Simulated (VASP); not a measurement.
Runs of VASP 6.6.1 on CdS. The structure is that of space group F-43m (No. 216), or close to it. The cells are those of the table. 

```csv
cell,pressure (GPa),moment (μB)
"a = 4.323 Å, angles 60.0°, 2 atoms",-5.3,0.00
"a = 4.240 Å, angles 60.0°, 2 atoms",-3.0,0.00
"a = 4.198 Å, angles 60.0°, 2 atoms",(a),0.00
"a = 4.281 Å, angles 60.0°, 2 atoms",-4.2,0.00
```

Alike in all rows: task single point; level r2SCAN; potentials or basis VASP PAW PBE potentials, release 64 (Cd, S); spin non-collinear, zero start, SOC; k mesh 8 × 8 × 8; cutoff (eV) 520; smearing fermi-dirac 0.02 eV.

Question: Fill in the values left out.

Answer: (a) -1.5.

Caveats: the structure was generated, so it needn't be the stable form of CdS; the PAW data sets were made with another functional, which shifts forces and pressure a little; the cell stands under tension (at least some runs).

Run times: 4 timed runs behind this (r2SCAN single point with spin-orbit coupling; inputs of 2 atoms) needed 11 to 12 min of wall time each, on one MPI rank of Intel Xeon 6975P-C (Granite Rapids). Launch command: `mpirun -np 1 vasp_ncl > vasp.out`. The hosts were shared with other jobs.
